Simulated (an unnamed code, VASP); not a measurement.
Given: the input of a run of VASP 6.6.1 on BiS.

Contents of POSCAR:

```
BiS
1.0
    4.0029443400      0.0000000000      0.0000000000
    0.0000000000      4.0029443400      0.0000000000
    0.0000000000      0.0000000000      4.0029443400
Bi S
1 1
Direct
    0.5000000000      0.5000000000      0.5000000000
    0.0000000000      0.0000000000      0.0000000000
```

INCAR.step1

```
SYSTEM = BiS
PREC = Accurate
ENCUT = 600
EDIFF = 1E-5
ISMEAR = -1
SIGMA = 0.05
LREAL = .FALSE.
LASPH = .TRUE.
NELM = 60
ALGO = Normal
LWAVE = .TRUE.
LCHARG = .FALSE.
GGA = PE
NBANDS = 18
```

File INCAR.step2:

```
SYSTEM = BiS
PREC = Accurate
ENCUT = 600
EDIFF = 1E-6
ISMEAR = -1
SIGMA = 0.05
LREAL = .FALSE.
LASPH = .TRUE.
NELM = 60
ALGO = Normal
ISIF = 3
LWAVE = .FALSE.
LCHARG = .FALSE.
GGA = PS
LHFCALC = .TRUE.
AEXX = 0.25
HFSCREEN = 0.207
PRECFOCK = Normal
IBRION = 2
NSW = 60
EDIFFG = -0.01
ISTART = 1
```

Contents of KPOINTS:

```
regular mesh
0
G
  4 4 4
  0 0 0
```

Potentials or basis: VASP PAW PBE potentials, release 64 (Bi_d, S).

The run is started by

```sh
$ cat potpaw_PBE.64/Bi_d/POTCAR potpaw_PBE.64/S/POTCAR > POTCAR
$ cp INCAR.step1 INCAR
$ mpirun -np 1 vasp_std > vasp.out
$ cp INCAR.step2 INCAR
$ mpirun -np 1 vasp_std > vasp.out
```

**Question.** Translate it to the unnamed code. Potentials there: unnamed-code PAW.

**Answer.** As run (the cutoff follows the program's own potentials):

File input:

```
crystal:
  lattice:
    - [4.00294434, 0.0, 0.0]
    - [0.0, 4.00294434, 0.0]
    - [0.0, 0.0, 4.00294434]
  atoms:
    - { symbol: Bi, position: [0.5, 0.5, 0.5] }
    - { symbol: S, position: [0.0, 0.0, 0.0] }
hamiltonian:
  xc:
    exchange: hjs_pbesol
    correlation: pbesol
    exx: { coeff: 0.25, omega: 0.207 }
  pseudopotentials: { kind: paw }
kpoints:
  mp_grid: { grid: [4, 4, 4] }
scf:
  occupations: { method: fermi_dirac, width: 0.05 }
output:
  forces: true
  stress: true
  eigenvalues: true
relax:
  f_tol: 0.01
  max_steps: 40
  cell: { stress_tol: 0.05 }
```

Both were run:

|  | VASP | unnamed code | unnamed code less VASP |
| --- | --- | --- | --- |
| gap on the k mesh at the Fermi level, each at its own relaxed structure (eV) | none | none | - |
| relaxed volume (Å³/atom) | 21.62 | 21.57 | -0.048 |
| relaxed length of the cell vector where the two differ most in proportion (Å) | 3.510 | 3.507 | -0.0026 |

VASP's potentials were made for PBE, not for PBEsol-based screened hybrid. A gap of «none» marks a metal or a gap that the smearing closes.

The k mesh is coarse, so the values compare programs but aren't converged. Spin-orbit coupling is off throughout. Noted on VASP's run: the volume moved by over 15 %. Noted on the unnamed code's run: the volume moved by over 15 %; the plane-wave basis is chosen anew once the cell has moved, so the energies of steps on either side of that aren't comparable.

How long it took:

|  | VASP | unnamed code |
| --- | --- | --- |
| wall time | not given | 49 s |
| run on | 1 core | 2 threads |
| processor | Intel Xeon 6975P-C (Granite Rapids) | AMD EPYC 7R13 (Zen 3) |
| GPUs | none | 1 NVIDIA H100 GPU |
| launch command | `mpirun -np 1 vasp_std > vasp.out` | not recorded |

Each time is that of a single run on a host shared with other jobs, which can slow it. The unnamed code's time covers its whole relaxation, of 7 steps. The unnamed code was a development build. These times show the scale of the cost.
